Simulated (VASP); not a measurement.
# CuF (Pm-3m) in VASP: single point with PBE-based screened hybrid with 40 % exact exchange

Aim: the single point of CuF with PBE-based screened hybrid with 40 % exact exchange.

All numbers are computed with VASP 6.6.1; they aren't measurements. Logs are shortened: lines on timing, memory, paths and dates and some standing lists are left out, and cuts for length are marked.

## Step 1: The cell of the first run

The structure is cubic, space group Pm-3m (No. 221). Conventional cell: a = 2.738 Å, b = 2.738 Å, c = 2.738 Å, α = 90.00°, β = 90.00°, γ = 90.00°. Within 3.1 Å of Cu (site symmetry m-3m) lie 8 F at 2.37 Å and 6 Cu at 2.74 Å. F (site symmetry m-3m) has 8 Cu at 2.37 Å and 6 F at 2.74 Å within 3.1 Å.

## Step 2: Single point, PBE-based screened hybrid with 40 % exact exchange

File POSCAR:

```
CuF
1.0
    2.7384616894      0.0000000000      0.0000000000
    0.0000000000      2.7384616894      0.0000000000
    0.0000000000      0.0000000000      2.7384616894
Cu F
1 1
Direct
    0.0000000000      0.0000000000      0.0000000000
    0.5000000000      0.5000000000      0.5000000000
```

File INCAR.step1:

```
SYSTEM = CuF
PREC = Accurate
ENCUT = 520
EDIFF = 1E-5
ISMEAR = -1
SIGMA = 0.02
LREAL = .False.
LASPH = .True.
NELM = 120
ALGO = Normal
ISIF = 2
LWAVE = .True.
LCHARG = .False.
GGA = PE
NBANDS = 16
GGA_COMPAT = .False.
```

File INCAR.step2:

```
SYSTEM = CuF
PREC = Accurate
ENCUT = 520
EDIFF = 1E-6
ISMEAR = -1
SIGMA = 0.02
LREAL = .False.
LASPH = .True.
NELM = 120
ALGO = Normal
ISIF = 2
LWAVE = .False.
LCHARG = .False.
GGA = PE
LHFCALC = .True.
AEXX = 0.4
HFSCREEN = 0.5
PRECFOCK = Normal
ISTART = 1
NBANDS = 16
GGA_COMPAT = .False.
```

File KPOINTS:

```
regular mesh
0
Gamma
  4 4 4
  0 0 0
```

Potentials or basis: VASP PAW PBE potentials, release 64 (Cu, F).

Command:

```sh
$ cat potpaw_PBE.64/Cu/POTCAR potpaw_PBE.64/F/POTCAR > POTCAR
$ cp INCAR.step1 INCAR
$ mpirun -np 1 vasp_std > vasp.out
$ cp INCAR.step2 INCAR
$ mpirun -np 1 vasp_std > vasp.out
```

OUTCAR:

```text
SYSTEM = CuF
   PREC = Accurate
   ENCUT = 520
   EDIFF = 1E-6
   ISMEAR = -1
   LREAL = .False.
   LASPH = .True.
   NELM = 120
   ISIF = 2
   GGA = PE
   LHFCALC = .True.
   AEXX = 0.4
   HFSCREEN = 0.5
   PRECFOCK = Normal
   ISTART = 1

 ion  position               nearest neighbor table
   1  0.000  0.000  0.000-
   2  0.500  0.500  0.500-

  LATTYP: Found a simple cubic cell.
 ALAT       =     2.7384616894

  Lattice vectors:

 A1 = (   2.7384616894,   0.0000000000,   0.0000000000)
 A2 = (   0.0000000000,   2.7384616894,   0.0000000000)
 A3 = (   0.0000000000,   0.0000000000,   2.7384616894)

Analysis of symmetry for initial positions (statically):
=====================================================================
 Subroutine PRICEL returns:
 Original cell was already a primitive cell.

 Routine SETGRP: Setting up the symmetry group for a
 simple cubic supercell.

 Subroutine GETGRP returns: Found 48 space group operations
 (whereof 48 operations were pure point group operations)
 out of a pool of 48 trial point group operations.

The static configuration has the point symmetry O_h .

Analysis of symmetry for dynamics (positions and initial velocities):
=====================================================================
 Subroutine PRICEL returns:
 Original cell was already a primitive cell.

 Routine SETGRP: Setting up the symmetry group for a
 simple cubic supercell.

 Subroutine GETGRP returns: Found 48 space group operations
 (whereof 48 operations were pure point group operations)
 out of a pool of 48 trial point group operations.

The dynamic configuration has the point symmetry O_h .

 Subroutine INISYM returns: Found 48 space group operations
 (whereof 48 operations are pure point group operations),
 and found     1 'primitive' translations

----------------------------------------------------------------------------------------

                                     Primitive cell

  volume of cell :      20.5362

  direct lattice vectors                    reciprocal lattice vectors
     2.738461689  0.000000000  0.000000000     0.365168519  0.000000000  0.000000000
     0.000000000  2.738461689  0.000000000     0.000000000  0.365168519  0.000000000
     0.000000000  0.000000000  2.738461689     0.000000000  0.000000000  0.365168519

  length of vectors
     2.738461689  2.738461689  2.738461689     0.365168519  0.365168519  0.365168519

  position of ions in fractional coordinates (direct lattice)
     0.000000000  0.000000000  0.000000000
     0.500000000  0.500000000  0.500000000

  ion indices of the primitive-cell ions
   primitive index   ion index
                 1           1
                 2           2

----------------------------------------------------------------------------------------

 KPOINTS: regular mesh

Automatic generation of k-mesh.
 Grid dimensions read from file:
 generate k-points for:    4    4    4

 Generating k-lattice:

  Cartesian coordinates                     Fractional coordinates (reciprocal lattice)
     0.091292130  0.000000000  0.000000000     0.250000000  0.000000000  0.000000000
     0.000000000  0.091292130  0.000000000     0.000000000  0.250000000  0.000000000
     0.000000000  0.000000000  0.091292130     0.000000000  0.000000000  0.250000000

  Length of vectors
     0.091292130  0.091292130  0.091292130

  Shift w.r.t. Gamma in fractional coordinates (k-lattice)
     0.000000000  0.000000000  0.000000000

 Subroutine IBZKPT returns following result:
 ===========================================

 Found     10 irreducible k-points:

 Following reciprocal coordinates:
            Coordinates               Weight
  0.000000  0.000000  0.000000      1.000000
  0.250000  0.000000  0.000000      6.000000
  0.500000  0.000000  0.000000      3.000000
  0.250000  0.250000  0.000000     12.000000
  0.500000  0.250000  0.000000     12.000000
  0.500000  0.500000  0.000000      3.000000
  0.250000  0.250000  0.250000      8.000000
  0.500000  0.250000  0.250000     12.000000
  0.500000  0.500000  0.250000      6.000000
  0.500000  0.500000  0.500000      1.000000
   k-points           NKPTS =     10   k-points in BZ     NKDIM =     64   number of bands    NBANDS=     16
   number of dos      NEDOS =    301   number of ions     NIONS =      2
   total plane-waves  NPLWV =   8000
   dimension x,y,z NGX =    20 NGY =   20 NGZ =   20
   dimension x,y,z NGXF=    40 NGYF=   40 NGZF=   40
   ions per type =               1   1
   NGX,Y,Z   is equivalent  to a cutoff of  12.14, 12.14, 12.14 a.u.
   NGXF,Y,Z  is equivalent  to a cutoff of  24.28, 24.28, 24.28 a.u.
 SYSTEM =  CuF
   PREC   = accura    normal or accurate (medium, high low for compatibility)
   ISTART =      1    job   : 0-new  1-cont  2-samecut
   ICHARG =      0    charge: 1-file 2-atom 10-const
   ISPIN  =      1    spin polarized calculation?
   LNONCOLLINEAR =      F non collinear calculations
   LSORBIT =      F    spin-orbit coupling
   LASPH  =      T    aspherical Exc in radial PAW
   ENCUT  =  520.0 eV  38.22 Ry    6.18 a.u.   5.09  5.09  5.09*2*pi/ulx,y,z
   NELM   =    120;   NELMIN=  2; NELMDL=  0     # of ELM steps
   EDIFF  = 0.1E-05   stopping-criterion for ELM
   LREAL  =      F    real-space projection
   EDIFFG = 0.1E-04   stopping-criterion for IOM
   NSW    =      0    number of steps for IOM
   IBRION =     -1    ionic relax: 0-MD 1-quasi-New 2-CG
   NFREE  =      0    steps in history (QN), initial steepest desc. (CG)
   ISIF   =      2    stress and relaxation
   ISYM   =      3    0-nonsym 1-usesym 2-fastsym
   POTIM  = 0.5000    time-step for ionic-motion
   TEBEG  =    0.0;   TEEND  =   0.0 temperature during run
   PSTRESS=    0.0 pullay stress
   NELECT =      18.0000    total number of electrons
   NUPDOWN=      -1.0000    fix difference up-down
   EMIN   =  10.00;   EMAX   =-10.00  energy-range for DOS
   EFERMI =   0.00;   METHOD = LEGACY
   ISMEAR =    -1;   SIGMA  =   0.02  broadening in eV -4-tet -1-fermi 0-gaus
   EFERMI_NEDOS =   21; number of points for ismear=-14 and -15
   IALGO  =     38    algorithm
   IMIX   =      1    mixing-type and parameters
     AMIX     =   0.40;   BMIX     =  1.00
     AMIX_MAG =   1.60;   BMIX_MAG =  1.00
  volume/ion in A,a.u.               =      10.27        69.29
  Fermi-wavevector in a.u.,A,eV,Ry     =   1.566723  2.960678 33.397163  2.454622
  Thomas-Fermi vector in A             =   2.669009
   LORBIT       =      0    0 simple, 1 ext, 2 COOP (PROOUT), +10 PAW based schemes
   GGA     = PE    functional components
   LHFCALC =     T    Hartree Fock is set to
   PRECFOCK=normal    Normal, Fast or Accurate (Low or Medium for compatibility)
   ENCUT4O =  -1.0   cutoff for four orbital integrals eV
   NKREDX  =     1    reduce k-point grid by
   NKREDY  =     1    reduce k-point grid by
   NKREDZ  =     1    reduce k-point grid by
   AEXX    =    0.4000 exact exchange contribution
   HFSCREEN=    0.5000 screening length (either q_TF or 0.3 A-1)
   HFSCREENC=   0.5000 screening length for correlation (either q_TF or 0.3 A-1)
   ENCUTFOCK=  -1.0 apply spherical cutoff to Coloumb kernel
   IVDW    =     0    specifies the selected vdW correction
   LEPSILON=     F    determine dielectric tensor
   LRPA    =     F    only Hartree local field effects (RPA)
 non-spin polarized calculation
  energy-cutoff  :      520.00
  volume of cell :       20.54
 maximum number of plane-waves:       568
  NGX = 16; NGY = 16; NGZ = 16

 number of electron      17.9999960 magnetization

 Free energy of the ion-electron system (eV)
  ---------------------------------------------------
  ext. energy  EPLUGINS =         0.00000000
  ---------------------------------------------------
  free energy    TOTEN  =        -8.96440424 eV

  energy without entropy =       -8.96439679  energy(sigma->0) =       -8.96440051

 E-fermi :   3.5958     XC(G=0):  -8.9918

 val. band max:        3.4136445211   @ k =   0.5000   0.5000   0.5000
 cond. band min:       3.7433174043   @ k =   0.0000   0.0000   0.0000
 fundamental gap:      0.3296728831
 Fermi energy:         3.5958067142

 k-point     1 :       0.0000    0.0000    0.0000
  band No.  band energies     occupation
      1     -23.3689      2.00000
      2      -1.2914      2.00000
      3      -1.2914      2.00000
      4      -1.2914      2.00000
      5       1.3494      2.00000
      6       1.3494      2.00000
[... 8 lines left out ...]
     15      23.5636      0.00000
     16      37.3290      0.00000

 k-point     2 :       0.2500    0.0000    0.0000
  band No.  band energies     occupation
      1     -23.1659      2.00000
      2      -3.2706      2.00000
      3      -1.3857      2.00000
      4      -1.3857      2.00000
      5       1.4617      2.00000
      6       2.1813      2.00000
[... 8 lines left out ...]
     15      28.2843      0.00000
     16      30.6413      0.00000

 k-point     3 :       0.5000    0.0000    0.0000
  band No.  band energies     occupation
      1     -22.9513      2.00000
      2      -4.6366      2.00000
      3      -1.4805      2.00000
      4      -1.4805      2.00000
      5       1.5765      2.00000
      6       2.8009      2.00000
[... 8 lines left out ...]
     15      27.0778      0.00000
     16      33.1095      0.00000

 k-point     4 :       0.2500    0.2500    0.0000
  band No.  band energies     occupation
      1     -22.9905      2.00000
      2      -3.1885      2.00000
      3      -2.5148      2.00000
      4      -1.2712      2.00000
      5       1.7680      2.00000
      6       2.4559      2.00000
[... 8 lines left out ...]
     15      28.8962      0.00000
     16      31.2671      0.00000
[... 58 lines left out ...]
 k-point     8 :       0.5000    0.2500    0.2500
  band No.  band energies     occupation
      1     -22.6586      2.00000
      2      -3.7237      2.00000
      3      -2.5261      2.00000
      4      -2.2360      2.00000
      5       2.2061      2.00000
      6       2.3171      2.00000
[... 8 lines left out ...]
     15      25.3140      0.00000
     16      29.7558      0.00000

 k-point     9 :       0.5000    0.5000    0.2500
  band No.  band energies     occupation
      1     -22.5036      2.00000
      2      -3.3994      2.00000
      3      -3.3994      2.00000
      4      -2.3405      2.00000
      5       2.5254      2.00000
      6       2.7376      2.00000
[... 8 lines left out ...]
     15      26.0067      0.00000
     16      26.0067      0.00000

 k-point    10 :       0.5000    0.5000    0.5000
  band No.  band energies     occupation
      1     -22.3446      2.00000
      2      -3.4513      2.00000
      3      -3.4513      2.00000
      4      -3.4513      2.00000
      5       3.2150      2.00000
      6       3.2150      2.00000
[... 8 lines left out ...]
     15      24.8084      0.00000
     16      24.8084      0.00000

------------------------ aborting loop because EDIFF is reached ----------------------------------------

  FORCE on cell =-STRESS in cart. coord.  units (eV):
  Direction    XX          YY          ZZ          XY          YZ          ZX
  --------------------------------------------------------------------------------------
  -------------------------------------------------------------------------------------
  Total        0.3218118      0.3218118      0.3218118      0.0000000      0.0000000     -0.0000000
  in kB       25.1068647     25.1068647     25.1068647      0.0000000      0.0000000     -0.0000000
  external PRESSURE =      25.1068647 kB  Pullay stress =       0.0000000 kB

 VOLUME and BASIS-vectors are now :
 -----------------------------------------------------------------------------
  energy-cutoff  :      520.00
  volume of cell :       20.54
      direct lattice vectors                 reciprocal lattice vectors
     2.738461689  0.000000000  0.000000000     0.365168519  0.000000000  0.000000000
     0.000000000  2.738461689  0.000000000     0.000000000  0.365168519  0.000000000
     0.000000000  0.000000000  2.738461689     0.000000000  0.000000000  0.365168519

 POSITION                                       TOTAL-FORCE (eV/Angst)
 -----------------------------------------------------------------------------------
      0.00000      0.00000      0.00000         0.000000      0.000000      0.000000
      1.36923      1.36923      1.36923         0.000000      0.000000      0.000000
 -----------------------------------------------------------------------------------
    total drift:                                0.000003      0.000003      0.000002

  FREE ENERGIE OF THE ION-ELECTRON SYSTEM (eV)
  ---------------------------------------------------
  free  energy   TOTEN  =        -8.9644042388 eV

  energy  without entropy=       -8.9643967904  energy(sigma->0) =       -8.96440051
```

Run time: 2.7 min. Hardware: 1 thread of Intel Xeon (Emerald Rapids), shared host; peak memory 0.23 GiB.

Results:

```
Free energy            : -8.9644 eV
Pressure               : 2.5 GPa
Band gap on the k mesh : 0.33 eV (least direct gap 0.99 eV)
```

Caveat: the k points lie up to 0.57 Å⁻¹ apart; the structure was generated, so it needn't be the stable form of CuF; the PAW data sets were made with another functional, which shifts forces and pressure a little. A k mesh can miss the band edges.
